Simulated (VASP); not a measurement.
Input of a VASP 6.6.1 run:

Contents of INCAR:

```
SYSTEM = Au
PREC = Accurate
ENCUT = 520
EDIFF = 1E-6
ISMEAR = 0
SIGMA = 0.1
LREAL = .FALSE.
LASPH = .TRUE.
NELM = 80
ALGO = Fast
ISIF = 2
LWAVE = .FALSE.
LCHARG = .TRUE.
GGA = PE
LELF = .TRUE.
LVHAR = .TRUE.
NBANDS = 18
```

KPOINTS

```
regular mesh
0
G
  14 14 8
  0 0 0
```

The input POSCAR:

```
Au
1.0
    2.9467173848      0.0000000000      0.0095699948
   -1.4733586924      2.5727019889     -0.0047849974
    0.0161040000      0.0000000000      5.0520200000
Au
2
Direct
    0.3134246924      0.6268493849      0.7500000000
    0.6865753076      0.3731506151      0.2500000000
```

Potentials or basis: VASP PAW PBE potentials, release 64 (Au).

Command:

```console
$ cat potpaw_PBE.64/Au/POTCAR > POTCAR
$ mpirun -np 1 vasp_std > vasp.out
```

Task: What does it give for the band gap on the k mesh?

Result: Zero (bands 11 and 12 overlap by 5.96 eV).

Task: What does it give for the largest force?

Result: 0.012 eV/Å.

Task: What does it give for the pressure?

Result: -6.8 GPa.

Forces in eV/Å, atoms in the order of the input:
```
Au   0.000  0.012  0.000
Au   0.000 -0.012  0.000
```

Caveat: the cell differs from its parent crystal (strained); the cell stands under tension; spin-orbit coupling is left out, which moves the levels of the heavy elements.

Cost: the PBE single point behind this (2 atoms in its input) took 2.7 min (wall time) on one MPI rank of Intel Xeon Platinum 8488C (Sapphire Rapids). The host was shared with other jobs.
